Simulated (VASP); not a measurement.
# In2SiS (Pmc2_1) in VASP: single point with PBE

Aim: the single point of In2SiS with PBE.

Program: VASP 6.6.1. These are calculated values, not measurements. Logs are shortened: lines on timing, memory, paths and dates and some standing lists are left out, and cuts for length are marked.

## Step 1: The cell of the first run

The structure is orthorhombic, space group Pmc2_1 (No. 26). The conventional cell has a = 4.433 Å, b = 7.239 Å, c = 6.991 Å, α = 90.00°, β = 90.00°, γ = 90.00°. Within 3.4 Å of In (site symmetry m) lie 2 Si at 2.60 to 2.61 Å and 2 S at 2.72 Å. In (site symmetry m) has 2 Si at 2.58 Å and 2 S at 2.64 to 2.66 Å within 3.4 Å. Within 3.4 Å of Si (site symmetry m) lie 4 In at 2.58 to 2.61 Å. S (site symmetry m) has 4 In at 2.64 to 2.72 Å within 3.5 Å.

## Step 2: Single point, PBE

Contents of INCAR:

```
SYSTEM = In2SiS
  PREC = Accurate
  ENCUT = 520
  EDIFF = 1E-6
  ISMEAR = 0
  SIGMA = 0.2
  LREAL = .FALSE.
  LASPH = .TRUE.
  NELM = 60
  ALGO = Normal
  ISIF = 2
  LWAVE = .FALSE.
  LCHARG = .TRUE.
  GGA = PE
  LELF = .TRUE.
  LVHAR = .TRUE.
  NBANDS = 46
```

Contents of KPOINTS:

```
regular mesh
0
G
  6 4 4
  0 0 0
```

Contents of POSCAR:

```
In2SiS
1.0
   -4.4333053260      0.0000000000      0.0000000000
    0.0000000000      0.0000000000     -6.9911855910
    0.0000000000     -7.2393019812      0.0000000000
In Si S
4 2 2
Direct
    1.0000000000      0.6276737023      0.8509526123
    0.5000000000      0.1173263421      0.6732056830
    1.0000000000      0.1276737023      0.1490473877
    0.5000000000      0.6173263421      0.3267943170
    1.0000000000      0.4969565822      0.1880135755
    1.0000000000      0.9969565822      0.8119864245
    0.5000000000      0.4980433734      0.6722566814
    0.5000000000      0.9980433734      0.3277433186
```

Potentials or basis: VASP PAW PBE potentials, release 64 (In_d, Si, S).

Launch:

```sh
cat potpaw_PBE.64/In_d/POTCAR potpaw_PBE.64/Si/POTCAR potpaw_PBE.64/S/POTCAR > POTCAR
mpirun -np 1 vasp_std > vasp.out
```

OUTCAR:

```text
SYSTEM = In2SiS
   PREC = Accurate
   ENCUT = 520
   EDIFF = 1E-6
   ISMEAR = 0
   LREAL = .FALSE.
   LASPH = .TRUE.
   NELM = 60
   ISIF = 2
   GGA = PE

 ion  position               nearest neighbor table
   1  0.000  0.628  0.851-   6 2.60   5 2.61   7 2.72   7 2.72
   2  0.500  0.117  0.673-   6 2.58   6 2.58   8 2.64   7 2.66
   3  0.000  0.128  0.149-   5 2.60   6 2.61   8 2.72   8 2.72
   4  0.500  0.617  0.327-   5 2.58   5 2.58   7 2.64   8 2.66
   5  0.000  0.497  0.188-   4 2.58   4 2.58   3 2.60   1 2.61
   6  0.000  0.997  0.812-   2 2.58   2 2.58   1 2.60   3 2.61
   7  0.500  0.498  0.672-   4 2.64   2 2.66   1 2.72   1 2.72
   8  0.500  0.998  0.328-   2 2.64   4 2.66   3 2.72   3 2.72

  LATTYP: Found a simple orthorhombic cell.
 ALAT       =     4.4333053260
 B/A-ratio  =     1.5769691183
 C/A-ratio  =     1.6329355749

  Lattice vectors:

 A1 = (  -4.4333053260,   0.0000000000,   0.0000000000)
 A2 = (   0.0000000000,   0.0000000000,  -6.9911855910)
 A3 = (   0.0000000000,  -7.2393019812,   0.0000000000)

Analysis of symmetry for initial positions (statically):
=====================================================================
 Subroutine PRICEL returns:
 Original cell was already a primitive cell.

 Routine SETGRP: Setting up the symmetry group for a
 simple orthorhombic supercell.

 Subroutine GETGRP returns: Found  4 space group operations
 (whereof  2 operations were pure point group operations)
 out of a pool of  8 trial point group operations.

The static configuration has the point symmetry C_1h.
 The point group associated with its full space group is C_2v.

Analysis of symmetry for dynamics (positions and initial velocities):
=====================================================================
 Subroutine PRICEL returns:
 Original cell was already a primitive cell.

 Routine SETGRP: Setting up the symmetry group for a
 simple orthorhombic supercell.

 Subroutine GETGRP returns: Found  4 space group operations
 (whereof  2 operations were pure point group operations)
 out of a pool of  8 trial point group operations.

The dynamic configuration has the point symmetry C_1h.
 The point group associated with its full space group is C_2v.

 Subroutine INISYM returns: Found  4 space group operations
 (whereof  2 operations are pure point group operations),
 and found     1 'primitive' translations

----------------------------------------------------------------------------------------

                                     Primitive cell

  volume of cell :     224.3754

  direct lattice vectors                    reciprocal lattice vectors
    -4.433305326  0.000000000  0.000000000    -0.225565335  0.000000000  0.000000000
     0.000000000  0.000000000 -6.991185591     0.000000000  0.000000000 -0.143037256
     0.000000000 -7.239301981  0.000000000     0.000000000 -0.138134865  0.000000000

  length of vectors
     4.433305326  6.991185591  7.239301981     0.225565335  0.143037256  0.138134865

  position of ions in fractional coordinates (direct lattice)
     0.000000000  0.627673702  0.850952612
     0.500000000  0.117326342  0.673205683
     0.000000000  0.127673702  0.149047388
     0.500000000  0.617326342  0.326794317
     0.000000000  0.496956582  0.188013576
     0.000000000  0.996956582  0.811986424
     0.500000000  0.498043373  0.672256681
     0.500000000  0.998043373  0.327743319

  ion indices of the primitive-cell ions
   primitive index   ion index
                 1           1
                 2           2
                 3           3
                 4           4
                 5           5
                 6           6
                 7           7
                 8           8

----------------------------------------------------------------------------------------

 KPOINTS: regular mesh

Automatic generation of k-mesh.
 Grid dimensions read from file:
 generate k-points for:    6    4    4

 Generating k-lattice:

  Cartesian coordinates                     Fractional coordinates (reciprocal lattice)
    -0.037594222  0.000000000  0.000000000     0.166666667  0.000000000  0.000000000
     0.000000000  0.000000000 -0.035759314     0.000000000  0.250000000  0.000000000
     0.000000000 -0.034533716  0.000000000     0.000000000  0.000000000  0.250000000

  Length of vectors
     0.037594222  0.035759314  0.034533716

  Shift w.r.t. Gamma in fractional coordinates (k-lattice)
     0.000000000  0.000000000  0.000000000

 Subroutine IBZKPT returns following result:
 ===========================================

 Found     36 irreducible k-points:

 Following reciprocal coordinates:
            Coordinates               Weight
  0.000000  0.000000  0.000000      1.000000
  0.166667  0.000000  0.000000      2.000000
  0.333333  0.000000  0.000000      2.000000
  0.500000  0.000000  0.000000      1.000000
  0.000000  0.250000  0.000000      2.000000
  0.166667  0.250000  0.000000      4.000000
[... 16 lines left out ...]
  0.333333  0.500000  0.250000      4.000000
  0.500000  0.500000  0.250000      2.000000
 [... further k-points ...]
   k-points           NKPTS =     36   k-points in BZ     NKDIM =     36   number of bands    NBANDS=     46
   number of dos      NEDOS =    301   number of ions     NIONS =      8
   total plane-waves  NPLWV = 104976
   dimension x,y,z NGX =    36 NGY =   54 NGZ =   54
   dimension x,y,z NGXF=    72 NGYF=  108 NGZF=  108
   ions per type =               4   2   2
   NGX,Y,Z   is equivalent  to a cutoff of  13.50, 12.84, 12.40 a.u.
   NGXF,Y,Z  is equivalent  to a cutoff of  27.00, 25.68, 24.80 a.u.
 SYSTEM =  In2SiS
   PREC   = accura    normal or accurate (medium, high low for compatibility)
   ISTART =      0    job   : 0-new  1-cont  2-samecut
   ICHARG =      2    charge: 1-file 2-atom 10-const
   ISPIN  =      1    spin polarized calculation?
   LNONCOLLINEAR =      F non collinear calculations
   LSORBIT =      F    spin-orbit coupling
   LASPH  =      T    aspherical Exc in radial PAW
   ENCUT  =  520.0 eV  38.22 Ry    6.18 a.u.   8.24 13.00 13.46*2*pi/ulx,y,z
   NELM   =     60;   NELMIN=  2; NELMDL= -5     # of ELM steps
   EDIFF  = 0.1E-05   stopping-criterion for ELM
   LREAL  =      F    real-space projection
   EDIFFG = 0.1E-04   stopping-criterion for IOM
   NSW    =      0    number of steps for IOM
   IBRION =     -1    ionic relax: 0-MD 1-quasi-New 2-CG
   NFREE  =      0    steps in history (QN), initial steepest desc. (CG)
   ISIF   =      2    stress and relaxation
   ISYM   =      2    0-nonsym 1-usesym 2-fastsym
   POTIM  = 0.5000    time-step for ionic-motion
   TEBEG  =    0.0;   TEEND  =   0.0 temperature during run
   PSTRESS=    0.0 pullay stress
   NELECT =      72.0000    total number of electrons
   NUPDOWN=      -1.0000    fix difference up-down
   EMIN   =  10.00;   EMAX   =-10.00  energy-range for DOS
   EFERMI =   0.00;   METHOD = LEGACY
   ISMEAR =     0;   SIGMA  =   0.20  broadening in eV -4-tet -1-fermi 0-gaus
   EFERMI_NEDOS =   21; number of points for ismear=-14 and -15
   IALGO  =     38    algorithm
   IMIX   =      4    mixing-type and parameters
     AMIX     =   0.40;   BMIX     =  1.00
     AMIX_MAG =   1.60;   BMIX_MAG =  1.00
  volume/ion in A,a.u.               =      28.05       189.27
  Fermi-wavevector in a.u.,A,eV,Ry     =   1.120798  2.118001 17.091472  1.256188
  Thomas-Fermi vector in A             =   2.257447
   LORBIT       =      0    0 simple, 1 ext, 2 COOP (PROOUT), +10 PAW based schemes
   GGA     = PE    functional components
   LHFCALC =     F    Hartree Fock is set to
   AEXX    =    0.0000 exact exchange contribution
   IVDW    =     0    specifies the selected vdW correction
   LEPSILON=     F    determine dielectric tensor
   LRPA    =     F    only Hartree local field effects (RPA)
 non-spin polarized calculation
 Gauss-broadening in eV      SIGMA  =   0.20
  energy-cutoff  :      520.00
  volume of cell :      224.38
 maximum number of plane-waves:      6066
 NGX is ok and might be reduce to    36
   NGX = 17   NGY = 25   NGZ = 27

 number of electron      72.0000006 magnetization

 Free energy of the ion-electron system (eV)
  ---------------------------------------------------
  ext. energy  EPLUGINS =         0.00000000
  ---------------------------------------------------
  free energy    TOTEN  =       -30.44972555 eV

  energy without entropy =      -30.44662270  energy(sigma->0) =      -30.44817413

 E-fermi :   4.5457     XC(G=0):  -8.7805

 val. band max:        4.3585630365   @ k =   0.0000   0.0000   0.0000
 cond. band min:       4.6117432601   @ k =   0.0000   0.0000   0.0000
 fundamental gap:      0.2531802236
 Fermi energy:         4.5457167011

 k-point     1 :       0.0000    0.0000    0.0000
  band No.  band energies     occupation
      1     -10.1690      2.00000
      2     -10.0945      2.00000
      3      -9.9326      2.00000
      4      -9.9244      2.00000
      5      -9.9194      2.00000
      6      -9.9153      2.00000
[... 38 lines left out ...]
     45       8.4708      0.00000
     46       9.2237      0.00000

 k-point     2 :       0.1667    0.0000    0.0000
  band No.  band energies     occupation
      1     -10.1822      2.00000
      2     -10.1039      2.00000
      3      -9.9347      2.00000
      4      -9.9292      2.00000
      5      -9.9178      2.00000
      6      -9.9094      2.00000
[... 38 lines left out ...]
     45       8.7223      0.00000
     46       9.4045      0.00000

 k-point     3 :       0.3333    0.0000    0.0000
  band No.  band energies     occupation
      1     -10.2080      2.00000
      2     -10.1281      2.00000
      3      -9.9378      2.00000
      4      -9.9262      2.00000
      5      -9.9201      2.00000
      6      -9.9005      2.00000
[... 38 lines left out ...]
     45       9.6145      0.00000
     46      10.1643      0.00000

 k-point     4 :       0.5000    0.0000    0.0000
  band No.  band energies     occupation
      1     -10.2206      2.00000
      2     -10.1417      2.00000
      3      -9.9404      2.00000
      4      -9.9217      2.00000
      5      -9.9209      2.00000
      6      -9.8963      2.00000
[... 920 lines left out ...]
     45       9.0682      0.00000
     46       9.0682      0.00000

 k-point    23 :       0.3333    0.5000    0.2500
  band No.  band energies     occupation
      1     -10.1683      2.00000
      2     -10.1683      2.00000
      3      -9.9338      2.00000
      4      -9.9338      2.00000
      5      -9.9026      2.00000
      6      -9.9026      2.00000
[... 38 lines left out ...]
     45       9.3627      0.00000
     46       9.3627      0.00000

 k-point    24 :       0.5000    0.5000    0.2500
  band No.  band energies     occupation
      1     -10.1839      2.00000
      2     -10.1839      2.00000
      3      -9.9351      2.00000
      4      -9.9351      2.00000
      5      -9.8997      2.00000
      6      -9.8997      2.00000
[... 38 lines left out ...]
     45       9.7047      0.00000
     46       9.8214      0.00000

 [... further k-points ...]

------------------------ aborting loop because EDIFF is reached ----------------------------------------

  FORCE on cell =-STRESS in cart. coord.  units (eV):
  Direction    XX          YY          ZZ          XY          YZ          ZX
  --------------------------------------------------------------------------------------
  -------------------------------------------------------------------------------------
  Total       -0.0548032     -0.0917649     -0.0519186      0.0000000      0.0000000      0.0000000
  in kB       -0.3913287     -0.6552578     -0.3707306      0.0000000      0.0000000      0.0000000
  external PRESSURE =      -0.4724390 kB  Pullay stress =       0.0000000 kB

 VOLUME and BASIS-vectors are now :
 -----------------------------------------------------------------------------
  energy-cutoff  :      520.00
  volume of cell :      224.38
      direct lattice vectors                 reciprocal lattice vectors
    -4.433305326  0.000000000  0.000000000    -0.225565335  0.000000000  0.000000000
     0.000000000  0.000000000 -6.991185591     0.000000000  0.000000000 -0.143037256
     0.000000000 -7.239301981  0.000000000     0.000000000 -0.138134865  0.000000000

 POSITION                                       TOTAL-FORCE (eV/Angst)
 -----------------------------------------------------------------------------------
      0.00000     -6.16030     -4.38818         0.000000     -0.005375     -0.008432
     -2.21665     -4.87354     -0.82025         0.000000     -0.008631      0.011452
      0.00000     -1.07900     -0.89259         0.000000      0.005375     -0.008432
     -2.21665     -2.36576     -4.31584         0.000000      0.008631      0.011452
      0.00000     -1.36109     -3.47432         0.000000     -0.004990      0.004041
      0.00000     -5.87821     -6.96991         0.000000      0.004990      0.004041
     -2.21665     -4.86667     -3.48191         0.000000      0.010733     -0.007062
     -2.21665     -2.37263     -6.97751         0.000000     -0.010733     -0.007062
 -----------------------------------------------------------------------------------
    total drift:                               -0.000000      0.000004      0.000326

  FREE ENERGIE OF THE ION-ELECTRON SYSTEM (eV)
  ---------------------------------------------------
  free  energy   TOTEN  =       -30.4497255541 eV

  energy  without entropy=      -30.4466227025  energy(sigma->0) =      -30.44817413
```

It took 5.9 min on 1 thread of Intel Xeon 8481C, shared host; peak memory 0.49 GiB.

What came out:

```
Free energy            : -30.4497 eV
Pressure               : 0.0 GPa
Largest force          : 0.014 eV/Å
Band gap on the k mesh : 0.25 eV
```

Forces in eV/Å, atoms in the order of the input:
```
In   0.000 -0.005 -0.008
In   0.000 -0.009  0.011
In   0.000  0.005 -0.008
In   0.000  0.009  0.011
Si   0.000 -0.005  0.004
Si   0.000  0.005  0.004
S    0.000  0.011 -0.007
S    0.000 -0.011 -0.007
```

Levels at points of the mesh, in eV from the valence-band top:
| k point | band 33 | band 34 | band 35 | band 36 | band 37 | band 38 | band 39 | band 40 |
| --- | --- | --- | --- | --- | --- | --- | --- | --- |
| (0.00, 0.00, 0.00) | -0.41 | -0.40 | -0.20 | 0.00 | 0.25 | 0.63 | 1.77 | 2.31 |
| (0.50, 0.00, 0.00) | -2.73 | -2.36 | -1.19 | -0.80 | 2.62 | 2.66 | 3.04 | 3.37 |
| (0.00, 0.50, 0.00) | -0.59 | -0.59 | -0.27 | -0.27 | 1.05 | 1.05 | 2.07 | 2.07 |
| (0.50, 0.50, 0.00) | -2.31 | -2.31 | -0.74 | -0.74 | 1.66 | 1.66 | 2.97 | 2.97 |
| (0.00, 0.00, 0.50) | -1.44 | -0.47 | -0.47 | -0.08 | 1.41 | 1.45 | 2.31 | 2.39 |
| (0.50, 0.00, 0.50) | -1.80 | -1.79 | -1.04 | -0.36 | 1.36 | 1.93 | 2.14 | 2.65 |
| (0.00, 0.50, 0.50) | -1.24 | -1.24 | -0.49 | -0.49 | 1.74 | 1.74 | 2.22 | 2.22 |
| (0.50, 0.50, 0.50) | -1.57 | -1.57 | -0.61 | -0.61 | 0.86 | 0.86 | 2.26 | 2.26 |

Caveat: semilocal functionals underestimate gaps, and a narrow one can read as zero; spin-orbit coupling is left out, which moves the levels of the heavy elements.
